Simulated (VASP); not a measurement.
**GaSb: single point with PBEsol**

GaSb:

```
Ga Sb
1.0
     3.04367   -3.04367    0.00000
     0.00000    3.04367   -3.04367
     6.13294    6.13294    6.13294
Ga Sb
3 3
Direct
  0.00000 0.00000 0.00000
  0.33333 0.66667 0.33333
  0.66667 0.33333 0.66667
  0.00000 0.00000 0.25000
  0.33333 0.66667 0.58333
  0.66667 0.33333 0.91667
```

```
Program             : VASP 6.6.1
Task                : single point
Functional          : PBEsol
Potentials or basis : VASP PAW PBE potentials, release 64 (Ga_d, Sb)
Cutoff              : 400 eV
k mesh              : 6 × 6 × 3
Occupations         : fermi-dirac, width 0.05 eV
Spin                : no spin polarisation
```

The pressure is 0.2 GPa. The largest force is 0.057 eV/Å and the band gap on the k mesh is 0.04 eV.

Forces in eV/Å, atoms in the order of the input:
```
Ga   0.033  0.033  0.033
Ga   0.033  0.033  0.033
Ga   0.033  0.033  0.033
Sb  -0.033 -0.033 -0.033
Sb  -0.033 -0.033 -0.033
Sb  -0.033 -0.033 -0.033
```

Stress tensor (GPa, compression positive):
```
 0.18 -0.35 -0.35
-0.35  0.18 -0.35
-0.35 -0.35  0.18
```

Levels at points of the mesh, in eV from the valence-band top:
```tsv
k point	band 24	band 25	band 26	band 27	band 28	band 29	band 30	band 31
(0.00, 0.00, 0.00)	-0.94	-0.03	0.00	0.00	0.04	0.59	0.59	2.68
(0.50, 0.00, 0.00)	-2.63	-2.60	-1.65	-1.65	0.82	1.14	1.63	1.63
```

Wall time 77 s on 1 thread of Intel Xeon 8481C (shared host), peak memory 0.24 GiB.

Caveat: the smearing spreads over this small gap; semilocal functionals underestimate gaps, and a narrow one can read as zero; the PAW data sets were made with another functional, which shifts forces and pressure a little; spin-orbit coupling is left out, which moves the levels of the heavy elements. A k mesh can miss the band edges.
